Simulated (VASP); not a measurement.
# NiO (rock salt type) (Fm-3m) in VASP: notebook

NiO (rock salt type) is run at these levels: r2SCAN; tasks: single point.

All numbers are computed with VASP 6.6.1; they aren't measurements. Logs are shortened: lines on timing, memory, paths and dates and some standing lists are left out, and cuts for length are marked.

**1. The cell of the first run**

The structure is cubic, space group Fm-3m (No. 225). Conventional cell: a = 4.046 Å, b = 4.046 Å, c = 4.046 Å, α = 90.00°, β = 90.00°, γ = 90.00°. Within 2.7 Å of Ni (site symmetry m-3m) lie 6 O at 2.02 Å. Within 2.7 Å of O (site symmetry m-3m) lie 6 Ni at 2.02 Å.

**2. Single point, r2SCAN**

File POSCAR:

```
NiO
1.0
    0.0000000000      2.0228196542      2.0228196542
    2.0228196542      0.0000000000      2.0228196542
    2.0228196542      2.0228196542      0.0000000000
Ni O
1 1
Direct
    0.0000000000      0.0000000000      0.0000000000
    0.5000000000      0.5000000000      0.5000000000
```

File INCAR.step1:

```
SYSTEM = NiO
PREC = Accurate
ENCUT = 520
ISMEAR = -1
SIGMA = 0.1
LREAL = .False.
LASPH = .True.
NELM = 80
NBANDS = 15
GGA = PE
ALGO = Normal
EDIFF = 1E-4
LWAVE = .True.
LCHARG = .False.
```

File INCAR.step2:

```
SYSTEM = NiO
PREC = Accurate
ENCUT = 520
EDIFF = 1E-6
ISMEAR = -1
SIGMA = 0.1
LREAL = .False.
LASPH = .True.
NELM = 80
ALGO = Normal
ISIF = 2
LWAVE = .False.
LCHARG = .False.
METAGGA = R2SCAN
LMIXTAU = .True.
NBANDS = 15
ISTART = 1
```

File KPOINTS:

```
Automatic mesh
0
Gamma
  14 14 14
  0 0 0
```

Potentials or basis: VASP PAW PBE potentials, release 64 (Ni, O).

Launch:

```sh
cat potpaw_PBE.64/Ni/POTCAR potpaw_PBE.64/O/POTCAR > POTCAR
cp INCAR.step1 INCAR
mpirun -np 1 vasp_std > vasp.out
cp INCAR.step2 INCAR
mpirun -np 1 vasp_std > vasp.out
```

OUTCAR:

```text
SYSTEM = NiO
   PREC = Accurate
   ENCUT = 520
   EDIFF = 1E-6
   ISMEAR = -1
   LREAL = .False.
   LASPH = .True.
   NELM = 80
   ISIF = 2
   METAGGA = R2SCAN
   ISTART = 1

 ion  position               nearest neighbor table
   1  0.000  0.000  0.000-   2 2.02   2 2.02   2 2.02   2 2.02   2 2.02   2 2.02
   2  0.500  0.500  0.500-   1 2.02   1 2.02   1 2.02   1 2.02   1 2.02   1 2.02

  LATTYP: Found a face centered cubic cell.
 ALAT       =     4.0456393084

  Lattice vectors:

 A1 = (   0.0000000000,   2.0228196542,   2.0228196542)
 A2 = (   2.0228196542,   0.0000000000,   2.0228196542)
 A3 = (   2.0228196542,   2.0228196542,   0.0000000000)

Analysis of symmetry for initial positions (statically):
=====================================================================
 Subroutine PRICEL returns:
 Original cell was already a primitive cell.

 Routine SETGRP: Setting up the symmetry group for a
 face centered cubic supercell.

 Subroutine GETGRP returns: Found 48 space group operations
 (whereof 48 operations were pure point group operations)
 out of a pool of 48 trial point group operations.

The static configuration has the point symmetry O_h .

Analysis of symmetry for dynamics (positions and initial velocities):
=====================================================================
 Subroutine PRICEL returns:
 Original cell was already a primitive cell.

 Routine SETGRP: Setting up the symmetry group for a
 face centered cubic supercell.

 Subroutine GETGRP returns: Found 48 space group operations
 (whereof 48 operations were pure point group operations)
 out of a pool of 48 trial point group operations.

The dynamic configuration has the point symmetry O_h .

 Subroutine INISYM returns: Found 48 space group operations
 (whereof 48 operations are pure point group operations),
 and found     1 'primitive' translations

----------------------------------------------------------------------------------------

                                     Primitive cell

  volume of cell :      16.5539

  direct lattice vectors                    reciprocal lattice vectors
     0.000000000  2.022819654  2.022819654    -0.247179722  0.247179722  0.247179722
     2.022819654  0.000000000  2.022819654     0.247179722 -0.247179722  0.247179722
     2.022819654  2.022819654  0.000000000     0.247179722  0.247179722 -0.247179722

  length of vectors
     2.860698989  2.860698989  2.860698989     0.428127837  0.428127837  0.428127837

  position of ions in fractional coordinates (direct lattice)
     0.000000000  0.000000000  0.000000000
     0.500000000  0.500000000  0.500000000

  ion indices of the primitive-cell ions
   primitive index   ion index
                 1           1
                 2           2

----------------------------------------------------------------------------------------

 KPOINTS: Automatic mesh

Automatic generation of k-mesh.
 Grid dimensions read from file:
 generate k-points for:   14   14   14

 Generating k-lattice:

  Cartesian coordinates                     Fractional coordinates (reciprocal lattice)
    -0.017655694  0.017655694  0.017655694     0.071428571  0.000000000  0.000000000
     0.017655694 -0.017655694  0.017655694     0.000000000  0.071428571  0.000000000
     0.017655694  0.017655694 -0.017655694     0.000000000  0.000000000  0.071428571

  Length of vectors
     0.030580560  0.030580560  0.030580560

  Shift w.r.t. Gamma in fractional coordinates (k-lattice)
     0.000000000  0.000000000  0.000000000

 Subroutine IBZKPT returns following result:
 ===========================================

 Found    104 irreducible k-points:

 Following reciprocal coordinates:
            Coordinates               Weight
  0.000000  0.000000  0.000000      1.000000
  0.071429  0.000000  0.000000      8.000000
  0.142857  0.000000  0.000000      8.000000
  0.214286  0.000000  0.000000      8.000000
  0.285714  0.000000  0.000000      8.000000
  0.357143  0.000000  0.000000      8.000000
[... 16 lines left out ...]
  0.214286  0.142857  0.000000     24.000000
  0.285714  0.142857  0.000000     24.000000
 [... further k-points ...]
   k-points           NKPTS =    104   k-points in BZ     NKDIM =    104   number of bands    NBANDS=     15
   number of dos      NEDOS =    301   number of ions     NIONS =      2
   total plane-waves  NPLWV =  13824
   dimension x,y,z NGX =    24 NGY =   24 NGZ =   24
   dimension x,y,z NGXF=    48 NGYF=   48 NGZF=   48
   ions per type =               1   1
   NGX,Y,Z   is equivalent  to a cutoff of  13.95, 13.95, 13.95 a.u.
   NGXF,Y,Z  is equivalent  to a cutoff of  27.89, 27.89, 27.89 a.u.
 SYSTEM =  NiO
   PREC   = accura    normal or accurate (medium, high low for compatibility)
   ISTART =      1    job   : 0-new  1-cont  2-samecut
   ICHARG =      0    charge: 1-file 2-atom 10-const
   ISPIN  =      1    spin polarized calculation?
   LNONCOLLINEAR =      F non collinear calculations
   LSORBIT =      F    spin-orbit coupling
   LASPH  =      T    aspherical Exc in radial PAW
   ENCUT  =  520.0 eV  38.22 Ry    6.18 a.u.   5.32  5.32  5.32*2*pi/ulx,y,z
   NELM   =     80;   NELMIN=  2; NELMDL=  0     # of ELM steps
   EDIFF  = 0.1E-05   stopping-criterion for ELM
   LREAL  =      F    real-space projection
   EDIFFG = 0.1E-04   stopping-criterion for IOM
   NSW    =      0    number of steps for IOM
   IBRION =     -1    ionic relax: 0-MD 1-quasi-New 2-CG
   NFREE  =      0    steps in history (QN), initial steepest desc. (CG)
   ISIF   =      2    stress and relaxation
   ISYM   =      2    0-nonsym 1-usesym 2-fastsym
   POTIM  = 0.5000    time-step for ionic-motion
   TEBEG  =    0.0;   TEEND  =   0.0 temperature during run
   PSTRESS=    0.0 pullay stress
   NELECT =      16.0000    total number of electrons
   NUPDOWN=      -1.0000    fix difference up-down
   EMIN   =  10.00;   EMAX   =-10.00  energy-range for DOS
   EFERMI =   0.00;   METHOD = LEGACY
   ISMEAR =    -1;   SIGMA  =   0.10  broadening in eV -4-tet -1-fermi 0-gaus
   EFERMI_NEDOS =   21; number of points for ismear=-14 and -15
   IALGO  =     38    algorithm
   IMIX   =      4    mixing-type and parameters
     AMIX     =   0.40;   BMIX     =  1.00
     AMIX_MAG =   1.60;   BMIX_MAG =  1.00
  volume/ion in A,a.u.               =       8.28        55.86
  Fermi-wavevector in a.u.,A,eV,Ry     =   1.618630  3.058768 35.646774  2.619964
  Thomas-Fermi vector in A             =   2.712862
   LORBIT       =      0    0 simple, 1 ext, 2 COOP (PROOUT), +10 PAW based schemes
   METAGGA = R2SCAN    functional components
   LHFCALC =     F    Hartree Fock is set to
   AEXX    =    0.0000 exact exchange contribution
   IVDW    =     0    specifies the selected vdW correction
   LEPSILON=     F    determine dielectric tensor
   LRPA    =     F    only Hartree local field effects (RPA)
 non-spin polarized calculation
  energy-cutoff  :      520.00
  volume of cell :       16.55
 maximum number of plane-waves:       459
 NGX is ok and might be reduce to    24
   NGX = 11   NGY = 11   NGZ = 11

 number of electron      16.0000005 magnetization

 Free energy of the ion-electron system (eV)
  ---------------------------------------------------
  ext. energy  EPLUGINS =         0.00000000
  ---------------------------------------------------
  free energy    TOTEN  =       -19.26513236 eV

  energy without entropy =      -19.21153275  energy(sigma->0) =      -19.23833255

 E-fermi :   9.3502     XC(G=0): -14.0457

 val. band max:        9.3452285847   @ k =  -0.3571   0.4286   0.1429
 cond. band min:       9.3781755001   @ k =   0.2857   0.2143   0.0714
 fundamental gap:      0.0329469154
 Fermi energy:         9.3502234385

 k-point     1 :       0.0000    0.0000    0.0000
  band No.  band energies     occupation
      1     -13.3476      2.00000
      2       5.4648      2.00000
      3       5.4648      2.00000
      4       5.4648      2.00000
      5       6.7541      2.00000
      6       6.7541      2.00000
      7       6.7541      2.00000
      8       7.5399      2.00000
      9       7.5401      2.00000
     10      11.8998      0.00000
     11      28.2007      0.00000
     12      29.6951      0.00000
     13      29.6951      0.00000
     14      29.6951      0.00000
     15      34.6219      0.00000

 k-point     2 :       0.0714    0.0000    0.0000
  band No.  band energies     occupation
      1     -13.2808      2.00000
      2       4.9608      2.00000
      3       5.1707      2.00000
      4       5.1707      2.00000
      5       6.8297      2.00000
      6       6.8297      2.00000
      7       6.9239      2.00000
      8       7.8307      2.00000
      9       7.8309      2.00000
     10      12.2568      0.00000
     11      26.9575      0.00000
     12      29.5746      0.00000
     13      29.5746      0.00000
     14      30.5492      0.00000
     15      33.8188      0.00000

 k-point     3 :       0.1429    0.0000    0.0000
  band No.  band energies     occupation
      1     -13.0900      2.00000
      2       3.9129      2.00000
      3       4.5976      2.00000
      4       4.5976      2.00000
      5       6.9749      2.00000
      6       6.9749      2.00000
      7       7.1647      2.00000
      8       8.4642      1.99972
      9       8.4644      1.99972
     10      13.1266      0.00000
     11      25.1491      0.00000
     12      29.0134      0.00000
     13      29.0134      0.00000
     14      31.2922      0.00000
     15      33.0740      0.00000
[... 343 lines left out ...]
 k-point    23 :       0.2143    0.1429    0.0000
  band No.  band energies     occupation
      1     -12.8121      2.00000
      2       2.6706      2.00000
      3       4.3857      2.00000
      4       4.4861      2.00000
      5       6.5562      2.00000
      6       7.4927      2.00000
      7       7.6506      2.00000
      8       8.0434      2.00000
      9       9.0533      1.90235
     10      14.5402      0.00000
     11      24.4164      0.00000
     12      26.6824      0.00000
     13      27.9002      0.00000
     14      28.8569      0.00000
     15      35.2434      0.00000

 k-point    24 :       0.2857    0.1429    0.0000
  band No.  band energies     occupation
      1     -12.5316      2.00000
      2       1.9571      2.00000
      3       3.7581      2.00000
      4       4.0365      2.00000
      5       6.7248      2.00000
      6       7.5801      2.00000
      7       7.7954      2.00000
      8       8.6218      1.99863
      9       9.5587      0.22110
     10      15.4545      0.00000
     11      23.0374      0.00000
     12      25.3001      0.00000
     13      27.2712      0.00000
     14      29.7475      0.00000
     15      35.6892      0.00000

 [... further k-points ...]
[... 5 lines left out ...]
  --------------------------------------------------------------------------------------
  -------------------------------------------------------------------------------------
  Total        1.3643561      1.3643561      1.3643561      0.0000000      0.0000000      0.0000000
  in kB      132.0495225    132.0495225    132.0495225      0.0000000      0.0000000      0.0000000
  external PRESSURE =     132.0495225 kB  Pullay stress =       0.0000000 kB

 VOLUME and BASIS-vectors are now :
 -----------------------------------------------------------------------------
  energy-cutoff  :      520.00
  volume of cell :       16.55
      direct lattice vectors                 reciprocal lattice vectors
     0.000000000  2.022819654  2.022819654    -0.247179722  0.247179722  0.247179722
     2.022819654  0.000000000  2.022819654     0.247179722 -0.247179722  0.247179722
     2.022819654  2.022819654  0.000000000     0.247179722  0.247179722 -0.247179722

 POSITION                                       TOTAL-FORCE (eV/Angst)
 -----------------------------------------------------------------------------------
      0.00000      0.00000      0.00000         0.000000      0.000000      0.000000
      2.02282      2.02282      2.02282        -0.000000     -0.000000     -0.000000
 -----------------------------------------------------------------------------------
    total drift:                                0.000000     -0.000000     -0.000000

  FREE ENERGIE OF THE ION-ELECTRON SYSTEM (eV)
  ---------------------------------------------------
  free  energy   TOTEN  =       -19.2651323603 eV

  energy  without entropy=      -19.2115327466  energy(sigma->0) =      -19.23833255
```

Wall time 38 s (1 thread of Intel Xeon 6975P-C (Granite Rapids), shared host); peak memory 0.16 GiB.

Results:

```yaml
Free_energy: -19.2651 eV
Pressure: 13.2 GPa
Band_gap_on_the_k_mesh: zero (band 8 reaches 10.81 eV, above the bottom of band 9 at 7.54 eV)
```

Caveat: the PAW data sets were made with another functional, which shifts forces and pressure a little; the run has no spin polarisation; semilocal functionals often make such compounds metallic where correlation or magnetic order opens a gap, which also shifts bond lengths.

[end of part 1 of 2]
